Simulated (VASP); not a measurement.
# Al96N95F (a cell with a defect) in VASP: notebook

Al96N95F (a cell with a defect) is run at these levels: PBE; tasks: single point.

Everything below comes from runs of VASP 6.6.1. Logs are shortened: lines on timing, memory, paths and dates and some standing lists are left out, and cuts for length are marked.

## 1. The cell of the first run

The cell holds a defect, 192 atoms: a = 12.519 Å, b = 12.519 Å, c = 15.052 Å, α = 90.00°, β = 90.00°, γ = 120.00°.

## 2. Single point, PBE

The input, INCAR:

```
SYSTEM = Al96N95F
ALGO = Normal ; EDIFF = 1E-6
ENCUT = 520 ; GGA = PE
ISIF = 2 ; ISMEAR = 0
LASPH = .True. ; LCHARG = .True.
LELF = .True. ; LREAL = Auto
LUSENCCL = .False. ; LVHAR = .True.
LWAVE = .False. ; NBANDS = 487
NELECT = 768.0 ; NELM = 80
PREC = Accurate ; SIGMA = 0.01
```

The input, KPOINTS:

```
k-points
0
Gamma
  1 1 1
  0 0 0
```

The input, POSCAR:

```
Al96N95F
1.0
   12.5190278292      0.0000001148      0.0000000000
   -6.2595140140     10.8417960733      0.0000000000
    0.0000000000      0.0000000000     15.0522098900
Al N F
96 95 1
Direct
    0.1658200401      0.0818268028      0.1658244489
    0.0825773873      0.1652269991      0.3319018997
    0.1657434243      0.0816714936      0.5005845627
    0.0824263262      0.1648565203      0.6682577566
    0.1661040550      0.0824020638      0.8336222784
    0.0820576859      0.1647648355      0.9991941025
[... 184 lines left out ...]
    0.8330470921      0.9163345528      0.7934128443
    0.3330490177      0.4163041282      0.4705118298
```

Potentials or basis: VASP PAW PBE potentials, release 64 (Al, N, F).

Command:

```console
cat potpaw_PBE.64/Al/POTCAR potpaw_PBE.64/N/POTCAR potpaw_PBE.64/F/POTCAR > POTCAR
mpirun -np 1 vasp_gam > vasp.out
```

OUTCAR:

```text
SYSTEM = Al96N95F
   EDIFF = 1E-6
   ENCUT = 520
   GGA = PE
   ISIF = 2
   ISMEAR = 0
   LASPH = .True.
   LREAL = Auto
   NELECT = 768.0
   NELM = 80
   PREC = Accurate

 ion  position               nearest neighbor table
   1  0.166  0.082  0.166- 116 1.89 122 1.90  98 1.90  97 1.92  24 3.08   2 3.08  26 3.08  20 3.09
                             6 3.09  30 3.09  19 3.12  91 3.12  25 3.14  73 3.14  31 3.14   7 3.14
   2  0.083  0.165  0.332-  97 1.89 168 1.89 103 1.90 100 1.92   1 3.08  73 3.09   7 3.11  75 3.11
                             3 3.12  92 3.12  20 3.12   9 3.13  26 3.13  74 3.13   8 3.15  32 3.20
   3  0.166  0.082  0.501- 118 1.89  99 1.91 124 1.91 100 1.91  22 3.08  20 3.10   4 3.10  28 3.10
                             2 3.12  26 3.12  21 3.12  93 3.12  75 3.14  27 3.14  33 3.15   9 3.15
   4  0.082  0.165  0.668-  99 1.90 170 1.90 102 1.90 105 1.93   9 3.01  77 3.07   5 3.07   3 3.10
                            11 3.10  94 3.12  22 3.12  75 3.12  28 3.13  76 3.13  34 3.14  10 3.16
   5  0.166  0.082  0.834- 120 1.90 102 1.91 126 1.91 101 1.91  28 3.07   4 3.07   6 3.08  30 3.08
                            24 3.08  22 3.09  95 3.12  23 3.12  11 3.14  35 3.14  77 3.14  29 3.14
   6  0.082  0.165  0.999- 172 1.89 101 1.90 107 1.91  98 1.91   7 3.04  11 3.07   5 3.08  77 3.08
                             1 3.09  73 3.10  96 3.11  24 3.12  78 3.13  30 3.14  36 3.15  12 3.16
   7  0.159  0.329  0.163-  98 1.87 104 1.87 128 1.93 103 1.95  32 2.71   6 3.04  12 3.04  36 3.07
                            79 3.07  73 3.07   8 3.11   2 3.11   1 3.14  13 3.14  37 3.28  31 3.28
   8  0.083  0.417  0.332- 109 1.89 174 1.89 103 1.90 106 1.92  13 3.08  79 3.09   7 3.11  81 3.11
                            15 3.12  80 3.12  14 3.12   9 3.13  38 3.13  74 3.13   2 3.15  32 3.20
   9  0.149  0.324  0.505- 106 1.84 100 1.84 105 1.86 192 2.06  75 2.99  81 2.99  10 3.01   4 3.01
[... 204 lines left out ...]
 126  0.333  0.167  0.795-  35 1.90  28 1.90   5 1.91  29 1.91
 127  0.418  0.332  0.292-  32 1.84  26 1.90  56 1.90  31 1.95
 128  0.333  0.416  0.136-   7 1.93  31 1.93  37 1.93  36 2.01  32 2.33
 129  0.416  0.333  0.627-  33 1.86  34 1.91  58 1.93  28 1.93
 130  0.416  0.333  0.963-  36 1.89  60 1.91  30 1.91  35 1.92
 131  0.333  0.416  0.795-  34 1.90  11 1.90  35 1.90  41 1.90
 132  0.418  0.586  0.292-  32 1.84  38 1.90  62 1.90  37 1.95
 133  0.332  0.668  0.126-  37 1.87  13 1.90  43 1.90  42 1.91
 134  0.416  0.582  0.627-  39 1.86  34 1.91  40 1.93  64 1.93
[... 55 lines left out ...]
 190  0.916  0.833  0.960-  90 1.90  24 1.90  96 1.90  95 1.91
 191  0.833  0.916  0.793-  71 1.90  77 1.90  95 1.90  94 1.91
 192  0.333  0.416  0.471-   9 2.06  33 2.06  39 2.06

  LATTYP: Found a hexagonal cell.
 ALAT       =    12.5190278292
 C/A-ratio  =     1.2023465476

  Lattice vectors:

 A1 = (  12.5190278292,   0.0000001148,   0.0000000000)
 A2 = (  -6.2595140140,  10.8417960733,   0.0000000000)
 A3 = (   0.0000000000,   0.0000000000,  15.0522098900)

Analysis of symmetry for initial positions (statically):
=====================================================================
 Subroutine PRICEL returns:
 Original cell was already a primitive cell.

 Routine SETGRP: Setting up the symmetry group for a
[... 139 lines left out ...]
   IALGO  =     38    algorithm
   IMIX   =      4    mixing-type and parameters
     AMIX     =   0.40;   BMIX     =  1.00
     AMIX_MAG =   1.60;   BMIX_MAG =  1.00
  volume/ion in A,a.u.               =      10.64        71.81
  Fermi-wavevector in a.u.,A,eV,Ry     =   1.181511  2.232733 18.993310  1.395969
  Thomas-Fermi vector in A             =   2.317783
   LORBIT       =      0    0 simple, 1 ext, 2 COOP (PROOUT), +10 PAW based schemes
   GGA     = PE    functional components
   LHFCALC =     F    Hartree Fock is set to
   AEXX    =    0.0000 exact exchange contribution
   IVDW    =     0    specifies the selected vdW correction
   LEPSILON=     F    determine dielectric tensor
   LRPA    =     F    only Hartree local field effects (RPA)
 non-spin polarized calculation
 Gauss-broadening in eV      SIGMA  =   0.01
  energy-cutoff  :      520.00
  volume of cell :     2043.02
 maximum number of plane-waves:     27553
 NGX is ok and might be reduce to    96

 number of electron     767.9999952 magnetization

 Free energy of the ion-electron system (eV)
  ---------------------------------------------------
  ext. energy  EPLUGINS =         0.00000000
  ---------------------------------------------------
  free energy    TOTEN  =     -1437.70799143 eV

  energy without entropy =    -1437.70799143  energy(sigma->0) =    -1437.70799143

 E-fermi :   6.0544     XC(G=0): -10.8064

 val. band max:        5.9988159447   @ k =   0.0000   0.0000   0.0000
 cond. band min:       9.6918564744   @ k =   0.0000   0.0000   0.0000
 fundamental gap:      3.6930405296
 Fermi energy:         6.0543999805

 k-point     1 :       0.0000    0.0000    0.0000
  band No.  band energies     occupation
      1     -19.3968      2.00000
      2      -9.1043      2.00000
      3      -8.7497      2.00000
      4      -8.6577      2.00000
      5      -8.4627      2.00000
      6      -8.4627      2.00000
[... 388 lines left out ...]
    395      11.5197      0.00000
    396      11.5198      0.00000
 [bands above 396 left out]

------------------------ aborting loop because EDIFF is reached ----------------------------------------

  FORCE on cell =-STRESS in cart. coord.  units (eV):
  Direction    XX          YY          ZZ          XY          YZ          ZX
  --------------------------------------------------------------------------------------
  -------------------------------------------------------------------------------------
  Total      -14.9041257    -14.8849520    -22.8256593      0.0051915     -0.0015846      0.0002597
  in kB      -11.6881286    -11.6730921    -17.9003617      0.0040713     -0.0012427      0.0002037
  external PRESSURE =     -13.7538608 kB  Pullay stress =       0.0000000 kB

 VOLUME and BASIS-vectors are now :
 -----------------------------------------------------------------------------
  energy-cutoff  :      520.00
  volume of cell :     2043.02
      direct lattice vectors                 reciprocal lattice vectors
    12.519027829  0.000000115  0.000000000     0.079878407  0.046117821 -0.000000000
    -6.259514014 10.841796073  0.000000000    -0.000000001  0.092235640  0.000000000
     0.000000000  0.000000000 15.052209890     0.000000000 -0.000000000  0.066435428

 POSITION                                       TOTAL-FORCE (eV/Angst)
 -----------------------------------------------------------------------------------
      1.56371      0.88715      2.49602        -0.000352     -0.002661      0.000847
     -0.00045      1.79136      4.99586        -0.000579      0.000096      0.000425
      1.56372      0.88547      7.53490        -0.002018      0.000586      0.002895
     -0.00002      1.78734     10.05876        -0.000001     -0.001209      0.004867
      1.56366      0.89339     12.54786         0.000056     -0.000886     -0.002089
     -0.00407      1.78635     15.04008        -0.000243     -0.000029     -0.001370
[... 184 lines left out ...]
      4.69313      9.93471     11.94262        -0.000163      0.000006     -0.003148
      1.56359      4.51348      7.08224        -0.000572      0.002637      0.001197
 -----------------------------------------------------------------------------------
    total drift:                               -0.008304     -0.042514      0.009356

  FREE ENERGIE OF THE ION-ELECTRON SYSTEM (eV)
  ---------------------------------------------------
  free  energy   TOTEN  =     -1437.7079914254 eV

  energy  without entropy=    -1437.7079914254  energy(sigma->0) =    -1437.70799143
```

It took 4.3 min on 1 × NVIDIA H100 80GB with 1 thread of Intel Xeon 8481C, shared host; peak memory 2.2 GiB.

What came out:

- Free energy: -1437.7080 eV
- Largest force: 0.014 eV/Å

Caveat: the k points lie up to 0.58 Å⁻¹ apart; the cell carries a net charge on a neutralising background, which shifts energy and pressure; the cell is charged against a uniform background, so pressure and absolute levels hang on convention.

## 3. Single point, PBE

The input, INCAR:

```
  PREC = Accurate
  ENCUT = 520
  EDIFF = 1E-7
  ISMEAR = 0
  SIGMA = 0.01
  LREAL = Auto
  LASPH = T
  NELM = 60
  ALGO = Normal
  ISIF = 2
  LWAVE = F
  LCHARG = T
  GGA = PE
  LELF = T
  LVHAR = T
  NBANDS = 487
  NELECT = 768.0
  LUSENCCL = F
```

The input, KPOINTS:

```
Automatic mesh
0
Gamma
  1 1 1
```

Changes to POSCAR since step 2:

```diff
@@ -2,5 +2,5 @@
 1.0
-   12.5190278292      0.0000001148      0.0000000000
-   -6.2595140140     10.8417960733      0.0000000000
-    0.0000000000      0.0000000000     15.0522098900
+   12.5190278256      0.0000001155      0.0000000000
+   -6.2595140128     10.8417960699      0.0000000000
+    0.0000000000      0.0000000000     15.0522098894
 Al N F
```

Potentials or basis: VASP PAW PBE potentials, release 64 (Al, N, F).

Command:

```console
cat potpaw_PBE.64/Al/POTCAR potpaw_PBE.64/N/POTCAR potpaw_PBE.64/F/POTCAR > POTCAR
mpirun -np 1 vasp_gam > vasp.out
```

Wall time 4.3 min (1 × NVIDIA H100 80GB with 1 thread of Intel Xeon 8481C, shared host); peak memory 2.2 GiB.

The run converged. Its results:

```yaml
Free_energy: -1437.7080 eV
Largest_force: 0.014 eV/Å
```

Levels at points of the mesh, in eV from the Fermi level:
```tsv
k point	band 380	band 381	band 382	band 383	band 384	band 385	band 386	band 387	band 388	band 389
(0.00, 0.00, 0.00)	-0.41	-0.41	-0.23	-0.23	-0.06	3.64	4.28	4.73	4.81	4.81
```

Caveat: the k points lie up to 0.58 Å⁻¹ apart; the cell carries a net charge on a neutralising background, which shifts energy and pressure; the cell is charged against a uniform background, so pressure and absolute levels hang on convention.
